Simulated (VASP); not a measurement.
# Mg2SO: relaxation of cell and atoms with PBE

Crystal: Mg2SO.

```
Mg S O
1.0
     3.80773    0.00000    0.00000
    -1.90386    3.29759    0.00000
     0.00000    0.00000    3.96643
Mg S O
2 1 1
Direct
  0.33333 0.66667 0.00000
  0.66667 0.33333 0.00000
  0.00000 0.00000 0.50000
  0.00000 0.00000 0.00000
```

The cell was generated, and may not be a known phase.

```yaml
Program: VASP 6.6.1
Task: relaxation of cell and atoms
Functional: PBE
Potentials_or_basis: VASP PAW PBE potentials, release 64 (Mg, S, O)
Cutoff: 600 eV
k_mesh: 6 × 6 × 4
Occupations: gaussian, width 0.1 eV
Spin: no spin polarisation
Dipole_correction: no
Further_INCAR_settings: ALGO = Normal; EDIFF = 1e-07; IBRION = 2; EDIFFG = -0.04; NSW = 90; ISIF = 3
```

- Relaxed volume: 18.76 Å³/atom
- Relaxed cell: a = 4.471 Å, b = 4.471 Å, c = 4.334 Å, α = 90.00°, β = 90.00°, γ = 120.00°
- Space group after relaxing (to 0.1 Å): P6/mmm (No. 191)
- Energy gained by relaxing: 693.3 meV/atom
- Ionic steps: 6
- Pressure after relaxing: -0.1 GPa
- Band gap on the k mesh: zero (bands 8 and 9 overlap by 0.83 eV)

The path:
```tsv
step	energy change (eV)	largest force (eV/Å)	pressure (GPa)	volume (Å³)
1	0.0000	0.0000	46.27	49.80
2	-2.7125	0.0000	-3.32	80.38
3	-2.7648	0.0000	0.49	74.44
4	-2.7666	0.0000	-0.21	75.39
5	-2.7718	0.0000	-0.14	75.21
6	-2.7733	0.0000	-0.06	75.04
```

Final structure:
```
Mg S O
1.0
     4.47136    0.00000    0.00000
    -2.23568    3.87231    0.00000
     0.00000    0.00000    4.33412
Mg S O
2 1 1
Direct
  0.33333 0.66667 0.00000
  0.66667 0.33333 0.00000
  0.00000 0.00000 0.50000
  0.00000 0.00000 0.00000
```

Levels at points of the mesh, in eV from the Fermi level:
| k point | band 4 | band 5 | band 6 | band 7 | band 8 | band 9 | band 10 | band 11 | band 12 |
| --- | --- | --- | --- | --- | --- | --- | --- | --- | --- |
| (0.00, 0.00, 0.00) | -5.18 | -5.18 | -3.66 | -1.06 | -1.06 | 1.79 | 1.79 | 2.26 | 4.93 |
| (0.50, 0.00, 0.00) | -6.82 | -5.47 | -2.10 | -1.40 | -1.28 | 1.12 | 2.81 | 3.19 | 3.76 |
| (0.00, 0.00, 0.50) | -4.71 | -3.75 | -2.95 | -2.12 | -2.12 | -0.08 | 0.23 | 2.57 | 2.57 |
| (0.50, 0.00, 0.50) | -4.93 | -3.90 | -2.89 | -2.49 | -1.70 | 0.30 | 0.50 | 1.96 | 3.56 |

It took 80 s on 1 thread of Intel(R) Xeon(R) Platinum 8375C CPU @ 2.90GHz (Ice Lake) (shared host), peak memory 0.18 GiB.

Caveat: the k points lie up to 0.36 Å⁻¹ apart in the final cell, too coarse for converged energies and pressures of a metal; the volume moved by over 15 % at a fixed basis, so the end points are rough.
